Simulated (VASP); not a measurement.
# Rh (I4/mmm) in VASP: a series of runs

Runs on Rh. Level: PBE. Tasks: single point.

Everything below comes from runs of VASP 6.6.1. Logs are shortened: lines on timing, memory, paths and dates and some standing lists are left out, and cuts for length are marked.

## 1. The cell of the first run

Symmetry: I4/mmm, No. 139, tetragonal system. The conventional cell has a = 2.640 Å, b = 2.640 Å, c = 3.638 Å, α = 90.00°, β = 90.00°, γ = 90.00°. Within 3.4 Å of Rh (site symmetry 4/mmm) lie 12 Rh at 2.61 to 2.64 Å.

## 2. Single point, PBE (strain -0.025 along x and y, -0.050 along z)

Input file INCAR:

```
ALGO = Fast ; EDIFF = 1E-6
ENCUT = 520 ; GGA = PE
ISIF = 2 ; ISMEAR = 0
LASPH = True ; LCHARG = True
LELF = True ; LREAL = False
LVHAR = True ; LWAVE = False
NBANDS = 14 ; NELM = 100
PREC = Accurate ; SIGMA = 0.15
```

Input file KPOINTS:

```
k-points
0
Gamma
  26 26 26
```

Input file POSCAR:

```
Rh
1.0
    0.0000000000      1.8670912766      1.8192171413
    1.8670912766      0.0000000000      1.8192171413
    1.8670912766      1.8670912766      0.0000000000
Rh
1
Direct
    0.0000000000      0.0000000000      0.0000000000
```

Potentials or basis: VASP PAW PBE potentials, release 64 (Rh_pv).

Command:

```
$ cat potpaw_PBE.64/Rh_pv/POTCAR > POTCAR
$ mpirun -np 1 vasp_std > vasp.out
```

OUTCAR:

```text
EDIFF = 1E-6
   ENCUT = 520
   GGA = PE
   ISIF = 2
   ISMEAR = 0
   LASPH = True
   LREAL = False
   NELM = 100
   PREC = Accurate

 ion  position               nearest neighbor table
   1  0.000  0.000  0.000-

  LATTYP: Found a body centered tetragonal cell.
 ALAT       =     2.6404658056
 C/A-ratio  =     1.3779516762

  Lattice vectors:

 A1 = (   0.0000000000,  -1.8670912766,  -1.8192171413)
 A2 = (   0.0000000000,   1.8670912766,  -1.8192171413)
 A3 = (   1.8670912766,   0.0000000000,   1.8192171413)

Analysis of symmetry for initial positions (statically):
=====================================================================
 Subroutine PRICEL returns:
 Original cell was already a primitive cell.

 Routine SETGRP: Setting up the symmetry group for a
 body centered tetragonal supercell.

 Subroutine GETGRP returns: Found 16 space group operations
 (whereof 16 operations were pure point group operations)
 out of a pool of 16 trial point group operations.

The static configuration has the point symmetry D_4h.

Analysis of symmetry for dynamics (positions and initial velocities):
=====================================================================
 Subroutine PRICEL returns:
 Original cell was already a primitive cell.

 Routine SETGRP: Setting up the symmetry group for a
 body centered tetragonal supercell.

 Subroutine GETGRP returns: Found 16 space group operations
 (whereof 16 operations were pure point group operations)
 out of a pool of 16 trial point group operations.

The dynamic configuration has the point symmetry D_4h.

 Subroutine INISYM returns: Found 16 space group operations
 (whereof 16 operations are pure point group operations),
 and found     1 'primitive' translations

----------------------------------------------------------------------------------------

                                     Primitive cell

  volume of cell :      12.6837

  direct lattice vectors                    reciprocal lattice vectors
     0.000000000  1.867091277  1.819217141    -0.267796227  0.267796227  0.274843496
     1.867091277  0.000000000  1.819217141     0.267796227 -0.267796227  0.274843496
     1.867091277  1.867091277  0.000000000     0.267796227  0.267796227 -0.274843496

  length of vectors
     2.606833490  2.606833490  2.640465806     0.467940794  0.467940794  0.467940794

  position of ions in fractional coordinates (direct lattice)
     0.000000000  0.000000000  0.000000000

  ion indices of the primitive-cell ions
   primitive index   ion index
                 1           1

----------------------------------------------------------------------------------------

 KPOINTS: k-points

Automatic generation of k-mesh.
 Grid dimensions read from file:
 generate k-points for:   26   26   26

 Generating k-lattice:

  Cartesian coordinates                     Fractional coordinates (reciprocal lattice)
    -0.010299855  0.010299855  0.010570904     0.038461538  0.000000000  0.000000000
     0.010299855 -0.010299855  0.010570904     0.000000000  0.038461538  0.000000000
     0.010299855  0.010299855 -0.010570904    -0.000000000 -0.000000000  0.038461538

  Length of vectors
     0.017997723  0.017997723  0.017997723

  Shift w.r.t. Gamma in fractional coordinates (k-lattice)
     0.000000000  0.000000000  0.000000000

 Subroutine IBZKPT returns following result:
 ===========================================

 Found   1330 irreducible k-points:

 Following reciprocal coordinates:
            Coordinates               Weight
  0.000000  0.000000  0.000000      1.000000
  0.038462  0.000000  0.000000      8.000000
  0.076923  0.000000  0.000000      8.000000
  0.115385  0.000000  0.000000      8.000000
  0.153846  0.000000  0.000000      8.000000
  0.192308 -0.000000  0.000000      8.000000
[... 16 lines left out ...]
  0.346154  0.038462  0.000000      8.000000
  0.384615  0.038462  0.000000      8.000000
 [... further k-points ...]
   k-points           NKPTS =   1330   k-points in BZ     NKDIM =   1330   number of bands    NBANDS=     14
   number of dos      NEDOS =    301   number of ions     NIONS =      1
   total plane-waves  NPLWV =   8000
   dimension x,y,z NGX =    20 NGY =   20 NGZ =   20
   dimension x,y,z NGXF=    40 NGYF=   40 NGZF=   40
   ions per type =               1
   NGX,Y,Z   is equivalent  to a cutoff of  12.75, 12.75, 12.59 a.u.
   NGXF,Y,Z  is equivalent  to a cutoff of  25.51, 25.51, 25.18 a.u.
 SYSTEM =  unknown system
   PREC   = accura    normal or accurate (medium, high low for compatibility)
   ISTART =      0    job   : 0-new  1-cont  2-samecut
   ICHARG =      2    charge: 1-file 2-atom 10-const
   ISPIN  =      1    spin polarized calculation?
   LNONCOLLINEAR =      F non collinear calculations
   LSORBIT =      F    spin-orbit coupling
   LASPH  =      T    aspherical Exc in radial PAW
   ENCUT  =  520.0 eV  38.22 Ry    6.18 a.u.   4.85  4.85  4.91*2*pi/ulx,y,z
   NELM   =    100;   NELMIN=  2; NELMDL= -5     # of ELM steps
   EDIFF  = 0.1E-05   stopping-criterion for ELM
   LREAL  =      F    real-space projection
   EDIFFG = 0.1E-04   stopping-criterion for IOM
   NSW    =      0    number of steps for IOM
   IBRION =     -1    ionic relax: 0-MD 1-quasi-New 2-CG
   NFREE  =      0    steps in history (QN), initial steepest desc. (CG)
   ISIF   =      2    stress and relaxation
   ISYM   =      2    0-nonsym 1-usesym 2-fastsym
   POTIM  = 0.5000    time-step for ionic-motion
   TEBEG  =    0.0;   TEEND  =   0.0 temperature during run
   PSTRESS=    0.0 pullay stress
   NELECT =      15.0000    total number of electrons
   NUPDOWN=      -1.0000    fix difference up-down
   EMIN   =  10.00;   EMAX   =-10.00  energy-range for DOS
   EFERMI =   0.00;   METHOD = LEGACY
   ISMEAR =     0;   SIGMA  =   0.15  broadening in eV -4-tet -1-fermi 0-gaus
   EFERMI_NEDOS =   21; number of points for ismear=-14 and -15
   IALGO  =     68    algorithm
   IMIX   =      4    mixing-type and parameters
     AMIX     =   0.40;   BMIX     =  1.00
     AMIX_MAG =   1.60;   BMIX_MAG =  1.00
  volume/ion in A,a.u.               =      12.68        85.59
  Fermi-wavevector in a.u.,A,eV,Ry     =   1.731238  3.271565 40.779165  2.997184
  Thomas-Fermi vector in A             =   2.805642
   LORBIT       =      0    0 simple, 1 ext, 2 COOP (PROOUT), +10 PAW based schemes
   GGA     = PE    functional components
   LHFCALC =     F    Hartree Fock is set to
   AEXX    =    0.0000 exact exchange contribution
   IVDW    =     0    specifies the selected vdW correction
   LEPSILON=     F    determine dielectric tensor
   LRPA    =     F    only Hartree local field effects (RPA)
 non-spin polarized calculation
 RMM-DIIS sequential band-by-band and
 Gauss-broadening in eV      SIGMA  =   0.15
  energy-cutoff  :      520.00
  volume of cell :       12.68
 maximum number of plane-waves:       352
   NGX =  9   NGY =  9   NGZ =  9

 number of electron      14.9999995 magnetization

 Free energy of the ion-electron system (eV)
  ---------------------------------------------------
  ext. energy  EPLUGINS =         0.00000000
  ---------------------------------------------------
  free energy    TOTEN  =        -7.12787976 eV

  energy without entropy =       -7.11498536  energy(sigma->0) =       -7.12143256

 E-fermi :  13.4421     XC(G=0): -14.5585

 val. band max:       13.4411640867   @ k =   0.3077  -0.0000   0.2692
 cond. band min:      13.4446836324   @ k =   0.5000   0.2308   0.1154
 fundamental gap:      0.0035195457
 Fermi energy:        13.4420993781

 k-point     1 :       0.0000    0.0000    0.0000
  band No.  band energies     occupation
      1     -33.0783      2.00000
      2     -33.0783      2.00000
      3     -33.0607      2.00000
      4       4.8855      2.00000
      5       9.8636      2.00000
      6       9.8636      2.00000
      7      10.1673      2.00000
      8      12.1370      2.00000
      9      12.5134      2.00000
     10      29.3631      0.00000
     11      33.7440      0.00000
     12      34.9778      0.00000
     13      34.9778      0.00000
     14      35.9074      0.00000

 k-point     2 :       0.0385    0.0000    0.0000
  band No.  band energies     occupation
      1     -33.0900      2.00000
      2     -33.0805      2.00000
      3     -33.0654      2.00000
      4       4.9506      2.00000
      5       9.8518      2.00000
      6       9.8903      2.00000
      7      10.1742      2.00000
      8      12.1231      2.00000
      9      12.4949      2.00000
     10      29.4654      0.00000
     11      33.7436      0.00000
     12      34.7483      0.00000
     13      35.0775      0.00000
     14      35.8679      0.00000

 k-point     3 :       0.0769    0.0000    0.0000
  band No.  band energies     occupation
      1     -33.1310      2.00000
      2     -33.0870      2.00000
      3     -33.0724      2.00000
      4       5.1417      2.00000
      5       9.8001      2.00000
      6       9.9652      2.00000
      7      10.2149      2.00000
      8      12.0882      2.00000
      9      12.4449      2.00000
     10      29.7590      0.00000
     11      33.7401      0.00000
     12      33.9965      0.00000
     13      35.3725      0.00000
     14      36.0425      0.00000
[... 324 lines left out ...]
 k-point    23 :       0.3462    0.0385    0.0000
  band No.  band energies     occupation
      1     -33.8059      2.00000
      2     -33.2028      2.00000
      3     -33.1524      2.00000
      4       6.9082      2.00000
      5      10.0538      2.00000
      6      10.2804      2.00000
      7      11.0664      2.00000
      8      13.1738      1.98857
      9      13.3974      1.32678
     10      26.6210      0.00000
     11      30.4077      0.00000
     12      33.7455      0.00000
     13      37.1121      0.00000
     14      38.4860      0.00000

 k-point    24 :       0.3846    0.0385    0.0000
  band No.  band energies     occupation
      1     -33.8950      2.00000
      2     -33.2154      2.00000
      3     -33.1650      2.00000
      4       6.8383      2.00000
      5       9.9447      2.00000
      6      10.1681      2.00000
      7      11.8193      2.00000
      8      13.6385      0.06401
      9      13.7223      0.00825
     10      25.4367      0.00000
     11      29.8540      0.00000
     12      33.7455      0.00000
     13      36.3238      0.00000
     14      37.4642      0.00000

 [... further k-points ...]
[... 5 lines left out ...]
  --------------------------------------------------------------------------------------
  -------------------------------------------------------------------------------------
  Total        2.5062501      2.5062501      3.1213041      0.0000000      0.0000000      0.0000000
  in kB      316.5842814    316.5842814    394.2766188      0.0000000      0.0000000      0.0000000
  external PRESSURE =     342.4817272 kB  Pullay stress =       0.0000000 kB

 VOLUME and BASIS-vectors are now :
 -----------------------------------------------------------------------------
  energy-cutoff  :      520.00
  volume of cell :       12.68
      direct lattice vectors                 reciprocal lattice vectors
     0.000000000  1.867091277  1.819217141    -0.267796227  0.267796227  0.274843496
     1.867091277  0.000000000  1.819217141     0.267796227 -0.267796227  0.274843496
     1.867091277  1.867091277  0.000000000     0.267796227  0.267796227 -0.274843496

 POSITION                                       TOTAL-FORCE (eV/Angst)
 -----------------------------------------------------------------------------------
      0.00000      0.00000      0.00000         0.000000      0.000000      0.000000
 -----------------------------------------------------------------------------------
    total drift:                                0.000000     -0.000000     -0.000000

  FREE ENERGIE OF THE ION-ELECTRON SYSTEM (eV)
  ---------------------------------------------------
  free  energy   TOTEN  =        -7.1278797581 eV

  energy  without entropy=       -7.1149853560  energy(sigma->0) =       -7.12143256
```

Wall time 5.8 min (1 thread of Intel Xeon 8259CL, shared host); peak memory 0.31 GiB.

What came out:

- Free energy: -7.1279 eV
- Pressure: 34.2 GPa
- Band gap on the k mesh: zero (an odd number of electrons rules out a gap without spin polarisation)

Stress tensor (GPa, compression positive):
```
31.66  0.00  0.00
 0.00 31.66  0.00
 0.00  0.00 39.43
```

Levels at points of the mesh, in eV from the Fermi level:
```csv
k point,band 3,band 4,band 5,band 6,band 7,band 8,band 9,band 10,band 11,band 12
"(0.00, 0.00, 0.00)",-46.50,-8.56,-3.58,-3.58,-3.27,-1.31,-0.93,15.92,20.30,21.54
"(0.50, 0.00, 0.00)",-46.62,-6.82,-3.74,-3.41,0.58,0.66,0.75,9.53,15.44,20.30
"(0.50, 0.50, 0.00)",-46.90,-7.13,-6.73,0.62,1.16,1.16,3.80,13.49,13.49,13.87
"(0.50, 0.00, 0.50)",-46.83,-7.11,-6.69,0.64,1.00,1.27,3.20,13.11,13.80,14.17
```

Caveat: the cell differs from its parent crystal (strain -0.025 along x and y, -0.050 along z); the stress differs along the axes, from 32 to 39 GPa.

## 3. Single point, PBE (strain -0.050 along x and y, +0.025 along z)

Input file INCAR:

```
ALGO = Fast
EDIFF = 1E-6
ENCUT = 520
GGA = PE
ISIF = 2
ISMEAR = 0
LASPH = True
LCHARG = False
LREAL = False
LWAVE = False
NBANDS = 14
NELM = 60
PREC = Accurate
SIGMA = 0.15
```

KPOINTS is that of step 2.

Input file POSCAR:

```
Rh
1.0
    0.0000000000      1.8192171413      1.9628395472
    1.8192171413      0.0000000000      1.9628395472
    1.8192171413      1.8192171413      0.0000000000
Rh
1
Direct
    0.0000000000      0.0000000000      0.0000000000
```

Potentials or basis: VASP PAW PBE potentials, release 64 (Rh_pv).

Command:

```
$ cat potpaw_PBE.64/Rh_pv/POTCAR > POTCAR
$ mpirun -np 1 vasp_std > vasp.out
```

Wall time 4.6 min (1 thread of Intel Xeon 8259CL, shared host); peak memory 0.32 GiB.

It converged, with:

```yaml
Free_energy: -7.1433 eV
Pressure: 25.7 GPa
Band_gap_on_the_k_mesh: zero (an odd number of electrons rules out a gap without spin polarisation)
```

Stress tensor (GPa, compression positive):
```
33.29  0.00  0.00
 0.00 33.29  0.00
 0.00  0.00 10.40
```

Levels at points of the mesh, in eV from the Fermi level:
| k point | band 3 | band 4 | band 5 | band 6 | band 7 | band 8 | band 9 | band 10 | band 11 | band 12 |
| --- | --- | --- | --- | --- | --- | --- | --- | --- | --- | --- |
| (0.00, 0.00, 0.00) | -46.44 | -8.37 | -3.94 | -3.00 | -3.00 | -1.67 | -0.53 | 16.05 | 20.16 | 20.40 |
| (0.50, 0.00, 0.00) | -46.51 | -6.60 | -3.86 | -2.98 | 0.44 | 0.71 | 0.84 | 9.30 | 15.37 | 20.40 |
| (0.50, 0.50, 0.00) | -46.69 | -6.82 | -6.43 | 0.70 | 1.05 | 1.05 | 2.28 | 11.61 | 14.64 | 14.64 |
| (0.50, 0.00, 0.50) | -46.76 | -6.88 | -6.44 | 0.53 | 0.69 | 1.54 | 3.94 | 12.79 | 13.74 | 13.77 |

Caveat: the cell differs from its parent crystal (strain -0.050 along x and y, +0.025 along z); the stress differs along the axes, from 10 to 33 GPa.
